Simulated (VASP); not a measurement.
A run of VASP 6.6.1:

The input INCAR:

```
SYSTEM = Li2MgTl
PREC     = Accurate       ! precision mode
ENCUT    = 650            ! plane-wave cutoff, eV
EDIFF    = 1E-6           ! SCF threshold, eV
ISMEAR   = -1             ! smearing method
SIGMA    = 0.1            ! smearing width, eV
LREAL    = .False.        ! projectors in reciprocal space
LASPH    = .True.         ! aspherical terms in the spheres
NELM     = 120            ! most SCF steps
ALGO     = Normal         ! electronic algorithm
ISIF     = 2              ! what is computed and relaxed
LWAVE    = .False.        ! write WAVECAR
LCHARG   = .True.         ! write CHGCAR
GGA      = PE             ! functional
LELF     = .True.         ! ELF
LVHAR    = .True.       
NBANDS   = 31             ! bands
GGA_COMPAT= .False.
```

KPOINTS

```
Automatic mesh
0
Gamma
  3 3 3
  0 0 0
```

File POSCAR:

```
Li2MgTl
1.0
    5.5723300000      0.3962510000      0.2990380000
   -1.4036920000      4.4761460000     -0.3941170000
   -0.1070220000      0.3470290000      6.2004910000
Li Tl Mg
4 2 2
Direct
    0.3967567233     -0.0084760781      0.5942815007
    0.9939924570      0.1961870013      0.8094304332
    0.4664741806      0.5565348321      0.3371043249
    0.4476887321      0.1723195410      0.0493430468
    0.7824056245      0.1188044678      0.2660897092
    0.1308032506      0.7620056073      0.1193091356
    0.5701223287      0.6830313949      0.9062533989
    0.9032590667      0.5996954687      0.5370191480
```

Potentials or basis: VASP PAW PBE potentials, release 64 (Li_sv, Tl_d, Mg).

Launch:

```sh
$ cat potpaw_PBE.64/Li_sv/POTCAR potpaw_PBE.64/Tl_d/POTCAR potpaw_PBE.64/Mg/POTCAR > POTCAR
$ mpirun -np 1 vasp_std > vasp.out
```

Hardware: 1 thread of Intel(R) Xeon(R) Processor (Emerald Rapids), with other jobs on the host.

**Question.** How long does it take, and how much memory?

**Answer.** It took 79 s on 1 thread of Intel(R) Xeon(R) Processor (Emerald Rapids) (shared host), peak memory 0.35 GiB. Counts: scf iterations 12, k points 14.
